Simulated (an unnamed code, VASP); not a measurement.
Pd4Pt: VASP beside the unnamed code

```
Pd Pt
1.0
     4.37105    0.00000    0.00000
    -2.18553    3.78544    0.00000
     0.00000    0.00000    5.31714
Pd Pt
4 1
Cartesian
  0.0000 0.0000 3.9689
  0.0000 0.0000 1.3482
  0.0000 2.5236 2.6586
  2.1855 1.2618 0.0000
  0.0000 2.5236 0.0000
```

Alike in both runs: functional PBE; k mesh 12 × 12 × 6; occupations gaussian, width 0.1 eV; no spin polarisation.

The unnamed code relaxed the structure, and its values are those at the end. VASP's run is a single point on that final structure, the one shown.

```csv
,VASP,unnamed code
version,VASP 6.6.1,unnamed code
potentials or method,"VASP PAW PBE potentials, release 64 (Pd, Pt)","scalar-relativistic, plane waves, PAW"
plane-wave cutoff (eV),520,420
valence electrons in the cell,50,90
```

VASP gave:

| Property | Result |
| --- | --- |
| gap on the k mesh at the Fermi level (eV) | none |
| pressure (GPa) | -0.3 |

Question: Which values does the unnamed code return?

Answer: gap on the k mesh at the Fermi level (eV): none; pressure (GPa): 0.0.

A gap of «none» marks a metal or a gap that the smearing closes. VASP's potentials hold 50 valence electrons a cell and the unnamed code's 90, so a difference there can come from the potentials and not from the codes.

Spin-orbit coupling is off throughout.

Run times:

|  | VASP | unnamed code |
| --- | --- | --- |
| wall time | not given | 82 s |
| run on | 1 core | 1 thread |
| processor | AMD EPYC 7R43 (Zen 3) | Intel Xeon Platinum 8488C (Sapphire Rapids) |
| launch command | `mpirun -np 1 vasp_std > vasp.out` | `dft run input.yaml --threads 1 --pin off --max-ram 2560MiB --backend cpu --events-out ev --progress --plain --runs-dir out` |

Each time is that of a single run on a shared host, so it is rough. The unnamed code's time covers its whole relaxation, of 4 steps. The unnamed code was a development build. These times show the scale of the cost.
